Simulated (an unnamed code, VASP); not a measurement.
**Al3B2As in VASP and in the unnamed code**

```
Al B As
1.0
     2.81150    0.00000    0.00000
     0.00000    2.81150    0.00000
     0.00000    0.00000   10.05522
Al B As
3 2 1
Direct
  0.00000 0.00000 0.64157
  0.00000 0.00000 0.37124
  0.50000 0.50000 0.85725
  0.00000 0.00000 0.99180
  0.50000 0.50000 0.49883
  0.50000 0.50000 0.13931
```

Change from the starting cell: species swapped into the Zr3TiCu2 type (P4mm, No. 99).

Alike in both runs: functional PBE; k mesh 14 × 14 × 4; occupations gaussian, width 0.1 eV; no spin polarisation.

The unnamed code relaxed the structure, and its values are those at the end. VASP's run is a single point on that final structure, the one shown.

|  | VASP | unnamed code |
| --- | --- | --- |
| version | VASP 6.6.1 | unnamed code |
| potentials or method | VASP PAW PBE potentials, release 64 (Al, B, As) | scalar-relativistic, plane waves, PAW |
| plane-wave cutoff (eV) | 520 | 420 |
| valence electrons in the cell | 20 | 30 |

```tsv
	VASP	unnamed code	unnamed code less VASP
gap on the k mesh at the Fermi level (eV)	none	none	-
pressure (GPa)	0.0	0.0	-0.04
rms of the force components (eV/Å)	0.003	0.001	-0.0021
```

A gap of «none» marks a metal or a gap that the smearing closes. VASP's potentials hold 20 valence electrons a cell and the unnamed code's 30, so a difference there can come from the potentials and not from the codes.

Run times:

- unnamed code: 155 s of wall time on 1 thread of an Arm Neoverse V1, started by `dft run input.yaml --threads 1 --pin off --max-ram 2560MiB --backend cpu --events-out ev --progress --plain --runs-dir out`.

Each run was timed once on a shared host, so it is rough. The unnamed code's time covers its whole relaxation, of 8 steps. The unnamed code was a development build.
